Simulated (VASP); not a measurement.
# TePbS4 in VASP: single point with PBE

Aim: the single point of TePbS4 with PBE.

Everything below comes from runs of VASP 6.6.1. Logs are shortened: lines on timing, memory, paths and dates and some standing lists are left out, and cuts for length are marked.

### Step 1. The cell of the first run

The cell holds a slab with vacuum, 6 atoms: a = 3.778 Å, b = 3.778 Å, c = 21.790 Å, α = 90.00°, β = 90.00°, γ = 120.00°.

The cell was generated, and may not be a known phase.

### Step 2. Single point, PBE

INCAR

```
SYSTEM = TePbS4
PREC = Accurate
ENCUT = 500
EDIFF = 1E-6
ISMEAR = 0
SIGMA = 0.15
LREAL = .FALSE.
LASPH = .TRUE.
NELM = 120
ALGO = Normal
ISIF = 2
LWAVE = .FALSE.
LCHARG = .TRUE.
GGA = PE
LELF = .TRUE.
LVHAR = .TRUE.
NBANDS = 31
GGA_COMPAT = .FALSE.
```

KPOINTS

```
regular mesh
0
G
  4 4 1
  0 0 0
```

POSCAR

```
TePbS4
1.0
    3.7776499591      0.0000000000      0.0000000000
   -1.8888249795      3.2715408312      0.0000000000
    0.0000000000      0.0000000000     21.7895442749
Te Pb S
1 1 4
Direct
    0.0000000000      0.0000000000      0.1694182990
    0.3333333333      0.6666666667      0.4335581568
    0.0000000000      0.0000000000      0.5093087321
    0.3333333333      0.6666666667      0.0930544066
    0.3333333333      0.6666666667      0.2465641857
    0.0000000000      0.0000000000      0.3537012498
```

Potentials or basis: VASP PAW PBE potentials, release 64 (Te, Pb_d, S).

On the command line:

```bash
$ cat potpaw_PBE.64/Te/POTCAR potpaw_PBE.64/Pb_d/POTCAR potpaw_PBE.64/S/POTCAR > POTCAR
$ mpirun -np 1 vasp_std > vasp.out
```

OUTCAR:

```text
SYSTEM = TePbS4
   PREC = Accurate
   ENCUT = 500
   EDIFF = 1E-6
   ISMEAR = 0
   LREAL = .FALSE.
   LASPH = .TRUE.
   NELM = 120
   ISIF = 2
   GGA = PE

 ion  position               nearest neighbor table
   1  0.000  0.000  0.169-   4 2.74   4 2.74   4 2.74   5 2.75   5 2.75   5 2.75
   2  0.333  0.667  0.434-   3 2.74   3 2.74   3 2.74   6 2.79   6 2.79   6 2.79
   3  0.000  0.000  0.509-   2 2.74   2 2.74   2 2.74
   4  0.333  0.667  0.093-   1 2.74   1 2.74   1 2.74
   5  0.333  0.667  0.247-   1 2.75   1 2.75   1 2.75
   6  0.000  0.000  0.354-   2 2.79   2 2.79   2 2.79

  LATTYP: Found a hexagonal cell.
 ALAT       =     3.7776499591
 C/A-ratio  =     5.7680157005

  Lattice vectors:

 A1 = (   3.7776499591,   0.0000000000,   0.0000000000)
 A2 = (  -1.8888249795,   3.2715408312,   0.0000000000)
 A3 = (   0.0000000000,   0.0000000000,  21.7895442749)

Analysis of symmetry for initial positions (statically):
=====================================================================
 Subroutine PRICEL returns:
 Original cell was already a primitive cell.

 Routine SETGRP: Setting up the symmetry group for a
 hexagonal supercell.

 Subroutine GETGRP returns: Found  6 space group operations
 (whereof  6 operations were pure point group operations)
 out of a pool of 24 trial point group operations.

The static configuration has the point symmetry C_3v.

Analysis of symmetry for dynamics (positions and initial velocities):
=====================================================================
 Subroutine PRICEL returns:
 Original cell was already a primitive cell.

 Routine SETGRP: Setting up the symmetry group for a
 hexagonal supercell.

 Subroutine GETGRP returns: Found  6 space group operations
 (whereof  6 operations were pure point group operations)
 out of a pool of 24 trial point group operations.

The dynamic configuration has the point symmetry C_3v.

 Subroutine INISYM returns: Found  6 space group operations
 (whereof  6 operations are pure point group operations),
 and found     1 'primitive' translations

----------------------------------------------------------------------------------------

                                     Primitive cell

  volume of cell :     269.2912

  direct lattice vectors                    reciprocal lattice vectors
     3.777649959  0.000000000  0.000000000     0.264714839  0.152833183  0.000000000
    -1.888824980  3.271540831  0.000000000     0.000000000  0.305666367  0.000000000
     0.000000000  0.000000000 21.789544275     0.000000000  0.000000000  0.045893571

  length of vectors
     3.777649959  3.777649959 21.789544275     0.305666367  0.305666367  0.045893571

  position of ions in fractional coordinates (direct lattice)
     0.000000000  0.000000000  0.169418299
     0.333333333  0.666666667  0.433558157
     0.000000000  0.000000000  0.509308732
     0.333333333  0.666666667  0.093054407
     0.333333333  0.666666667  0.246564186
     0.000000000  0.000000000  0.353701250

  ion indices of the primitive-cell ions
   primitive index   ion index
                 1           1
                 2           2
                 3           3
                 4           4
                 5           5
                 6           6

----------------------------------------------------------------------------------------

 KPOINTS: regular mesh

Automatic generation of k-mesh.
 Grid dimensions read from file:
 generate k-points for:    4    4    1

 Generating k-lattice:

  Cartesian coordinates                     Fractional coordinates (reciprocal lattice)
     0.066178710  0.038208296  0.000000000     0.250000000 -0.000000000  0.000000000
     0.000000000  0.076416592  0.000000000     0.000000000  0.250000000  0.000000000
     0.000000000  0.000000000  0.045893571     0.000000000  0.000000000  1.000000000

  Length of vectors
     0.076416592  0.076416592  0.045893571

  Shift w.r.t. Gamma in fractional coordinates (k-lattice)
     0.000000000  0.000000000  0.000000000

 Subroutine IBZKPT returns following result:
 ===========================================

 Found      4 irreducible k-points:

 Following reciprocal coordinates:
            Coordinates               Weight
  0.000000  0.000000  0.000000      1.000000
  0.250000 -0.000000  0.000000      6.000000
  0.500000 -0.000000  0.000000      3.000000
  0.250000  0.250000  0.000000      6.000000
   k-points           NKPTS =      4   k-points in BZ     NKDIM =      4   number of bands    NBANDS=     31
   number of dos      NEDOS =    301   number of ions     NIONS =      6
   total plane-waves  NPLWV = 125440
   dimension x,y,z NGX =    28 NGY =   28 NGZ =  160
   dimension x,y,z NGXF=    56 NGYF=   56 NGZF=  320
   ions per type =               1   1   4
   NGX,Y,Z   is equivalent  to a cutoff of  12.32, 12.32, 12.21 a.u.
   NGXF,Y,Z  is equivalent  to a cutoff of  24.64, 24.64, 24.41 a.u.
 SYSTEM =  TePbS4
   PREC   = accura    normal or accurate (medium, high low for compatibility)
   ISTART =      0    job   : 0-new  1-cont  2-samecut
   ICHARG =      2    charge: 1-file 2-atom 10-const
   ISPIN  =      1    spin polarized calculation?
   LNONCOLLINEAR =      F non collinear calculations
   LSORBIT =      F    spin-orbit coupling
   LASPH  =      T    aspherical Exc in radial PAW
   ENCUT  =  500.0 eV  36.75 Ry    6.06 a.u.   6.89  6.89 39.73*2*pi/ulx,y,z
   NELM   =    120;   NELMIN=  2; NELMDL= -5     # of ELM steps
   EDIFF  = 0.1E-05   stopping-criterion for ELM
   LREAL  =      F    real-space projection
   EDIFFG = 0.1E-04   stopping-criterion for IOM
   NSW    =      0    number of steps for IOM
   IBRION =     -1    ionic relax: 0-MD 1-quasi-New 2-CG
   NFREE  =      0    steps in history (QN), initial steepest desc. (CG)
   ISIF   =      2    stress and relaxation
   ISYM   =      2    0-nonsym 1-usesym 2-fastsym
   POTIM  = 0.5000    time-step for ionic-motion
   TEBEG  =    0.0;   TEEND  =   0.0 temperature during run
   PSTRESS=    0.0 pullay stress
   NELECT =      44.0000    total number of electrons
   NUPDOWN=      -1.0000    fix difference up-down
   EMIN   =  10.00;   EMAX   =-10.00  energy-range for DOS
   EFERMI =   0.00;   METHOD = LEGACY
   ISMEAR =     0;   SIGMA  =   0.15  broadening in eV -4-tet -1-fermi 0-gaus
   EFERMI_NEDOS =   21; number of points for ismear=-14 and -15
   IALGO  =     38    algorithm
   IMIX   =      4    mixing-type and parameters
     AMIX     =   0.40;   BMIX     =  1.00
     AMIX_MAG =   1.60;   BMIX_MAG =  1.00
  volume/ion in A,a.u.               =      44.88       302.88
  Fermi-wavevector in a.u.,A,eV,Ry     =   0.894990  1.691286 10.898370  0.801008
  Thomas-Fermi vector in A             =   2.017265
   LORBIT       =      0    0 simple, 1 ext, 2 COOP (PROOUT), +10 PAW based schemes
   GGA     = PE    functional components
   LHFCALC =     F    Hartree Fock is set to
   AEXX    =    0.0000 exact exchange contribution
   IVDW    =     0    specifies the selected vdW correction
   LEPSILON=     F    determine dielectric tensor
   LRPA    =     F    only Hartree local field effects (RPA)
 non-spin polarized calculation
 Gauss-broadening in eV      SIGMA  =   0.15
  energy-cutoff  :      500.00
  volume of cell :      269.29
 maximum number of plane-waves:      6870
 NGX is ok and might be reduce to    28

 number of electron      44.0000001 magnetization

 Free energy of the ion-electron system (eV)
  ---------------------------------------------------
  ext. energy  EPLUGINS =         0.00000000
  ---------------------------------------------------
  free energy    TOTEN  =       -21.39562917 eV

  energy without entropy =      -21.35646879  energy(sigma->0) =      -21.37604898

 E-fermi :  -0.1145     XC(G=0):  -5.6053

 val. band max:       -0.2052812873   @ k =   0.2500   0.2500   0.0000
 cond. band min:      -0.0891351381   @ k =   0.5000  -0.0000   0.0000
 fundamental gap:      0.1161461492
 Fermi energy:        -0.1145372829

 k-point     1 :       0.0000    0.0000    0.0000
  band No.  band energies     occupation
      1     -16.7003      2.00000
      2     -16.7003      2.00000
      3     -16.6118      2.00000
      4     -16.5601      2.00000
      5     -16.5601      2.00000
      6     -15.2201      2.00000
      7     -13.5302      2.00000
      8     -12.8009      2.00000
      9     -11.9463      2.00000
     10      -9.2977      2.00000
     11      -6.8335      2.00000
     12      -2.9897      2.00000
     13      -2.6228      2.00000
     14      -2.6228      2.00000
     15      -1.9846      2.00000
     16      -1.1903      2.00000
     17      -1.1903      2.00000
     18      -1.0303      2.00000
     19      -0.8295      2.00000
     20      -0.8295      2.00000
     21      -0.3290      1.95680
     22      -0.3290      1.95680
     23       0.1496      0.01276
     24       0.7914      0.00000
     25       0.7914      0.00000
     26       1.5351      0.00000
     27       4.1400      0.00000
     28       4.9607      0.00000
     29       4.9607      0.00000
     30       5.3536      0.00000
     31       5.7962      0.00000

 k-point     2 :       0.2500   -0.0000    0.0000
  band No.  band energies     occupation
      1     -16.7442      2.00000
      2     -16.6513      2.00000
      3     -16.6296      2.00000
      4     -16.5727      2.00000
      5     -16.5620      2.00000
      6     -14.5515      2.00000
      7     -12.9202      2.00000
      8     -12.3948      2.00000
      9     -11.5434      2.00000
     10      -9.9510      2.00000
     11      -7.1560      2.00000
     12      -4.7686      2.00000
     13      -3.9893      2.00000
     14      -3.5021      2.00000
     15      -3.0434      2.00000
     16      -2.3546      2.00000
     17      -1.8482      2.00000
     18      -1.7089      2.00000
     19      -1.3490      2.00000
     20      -1.1772      2.00000
     21      -0.5223      1.99988
     22      -0.4734      1.99928
     23       0.5355      0.00000
     24       1.0252      0.00000
     25       1.6513      0.00000
     26       2.1215      0.00000
     27       3.5717      0.00000
     28       5.1718      0.00000
     29       5.3520      0.00000
     30       5.7376      0.00000
     31       6.4068      0.00000

 k-point     3 :       0.5000   -0.0000    0.0000
  band No.  band energies     occupation
      1     -16.7905      2.00000
      2     -16.7325      2.00000
      3     -16.5865      2.00000
      4     -16.5560      2.00000
      5     -16.5134      2.00000
      6     -13.3080      2.00000
      7     -12.0451      2.00000
      8     -11.8715      2.00000
      9     -11.4454      2.00000
     10     -11.0970      2.00000
     11      -8.0294      2.00000
     12      -5.3792      2.00000
     13      -5.3007      2.00000
     14      -4.0998      2.00000
     15      -3.6364      2.00000
     16      -3.5885      2.00000
     17      -2.2130      2.00000
     18      -1.8617      2.00000
     19      -1.6964      2.00000
     20      -1.4255      2.00000
     21      -0.7072      2.00000
     22      -0.6095      2.00000
     23      -0.0891      0.81072
     24       0.8855      0.00000
     25       1.7229      0.00000
     26       2.0055      0.00000
     27       3.0761      0.00000
     28       4.6576      0.00000
     29       5.2861      0.00000
     30       6.0444      0.00000
     31       6.8817      0.00000

 k-point     4 :       0.2500    0.2500    0.0000
  band No.  band energies     occupation
      1     -16.7393      2.00000
      2     -16.7075      2.00000
      3     -16.6135      2.00000
      4     -16.6048      2.00000
      5     -16.5169      2.00000
      6     -13.3897      2.00000
      7     -12.0777      2.00000
      8     -11.8834      2.00000
      9     -11.2391      2.00000
     10     -11.1015      2.00000
     11      -7.8179      2.00000
     12      -5.5331      2.00000
     13      -5.0063      2.00000
     14      -4.8056      2.00000
     15      -3.5462      2.00000
     16      -3.2114      2.00000
     17      -3.1103      2.00000
     18      -2.5587      2.00000
     19      -1.5033      2.00000
     20      -1.3705      2.00000
     21      -1.1293      2.00000
     22      -0.2053      1.60775
     23       0.6179      0.00000
     24       1.0400      0.00000
     25       2.1260      0.00000
     26       2.6416      0.00000
     27       3.1839      0.00000
     28       5.4886      0.00000
     29       5.8420      0.00000
     30       6.2737      0.00000
     31       7.3171      0.00000

------------------------ aborting loop because EDIFF is reached ----------------------------------------

  FORCE on cell =-STRESS in cart. coord.  units (eV):
  Direction    XX          YY          ZZ          XY          YZ          ZX
  --------------------------------------------------------------------------------------
  -------------------------------------------------------------------------------------
  Total        0.1373331      0.1373331     -0.1875244      0.0000000      0.0000000      0.0000000
  in kB        0.8170784      0.8170784     -1.1156965      0.0000000      0.0000000      0.0000000
  external PRESSURE =       0.1728201 kB  Pullay stress =       0.0000000 kB

 VOLUME and BASIS-vectors are now :
 -----------------------------------------------------------------------------
  energy-cutoff  :      500.00
  volume of cell :      269.29
      direct lattice vectors                 reciprocal lattice vectors
     3.777649959  0.000000000  0.000000000     0.264714839  0.152833183  0.000000000
    -1.888824980  3.271540831  0.000000000     0.000000000  0.305666367  0.000000000
     0.000000000  0.000000000 21.789544275     0.000000000  0.000000000  0.045893571

 POSITION                                       TOTAL-FORCE (eV/Angst)
 -----------------------------------------------------------------------------------
      0.00000      0.00000      3.69155         0.000000     -0.000000      0.005132
     -0.00000      2.18103      9.44703        -0.000000      0.000000     -0.028760
      0.00000      0.00000     11.09761         0.000000     -0.000000     -0.006519
     -0.00000      2.18103      2.02761        -0.000000     -0.000000      0.015823
     -0.00000      2.18103      5.37252         0.000000     -0.000000     -0.019156
      0.00000      0.00000      7.70699        -0.000000     -0.000000      0.033480
 -----------------------------------------------------------------------------------
    total drift:                                0.000000     -0.000000     -0.000790

  FREE ENERGIE OF THE ION-ELECTRON SYSTEM (eV)
  ---------------------------------------------------
  free  energy   TOTEN  =       -21.3956291697 eV

  energy  without entropy=      -21.3564687895  energy(sigma->0) =      -21.37604898
```

It took 1.9 min on 1 thread of Intel Xeon 8481C, shared host; peak memory 0.35 GiB.

Results:

- Free energy: -21.3956 eV
- Largest force: 0.033 eV/Å
- Band gap on the k mesh: 0.12 eV (least direct gap 0.48 eV)

Forces in eV/Å, atoms in the order of the input:
```
Te   0.000  0.000  0.005
Pb   0.000  0.000 -0.029
S    0.000  0.000 -0.007
S    0.000  0.000  0.016
S    0.000  0.000 -0.019
S    0.000  0.000  0.033
```

Caveat: the k points lie up to 0.48 Å⁻¹ apart; there is no dipole correction, which matters where the two faces differ; spin-orbit coupling is left out, which moves the levels of the heavy elements.
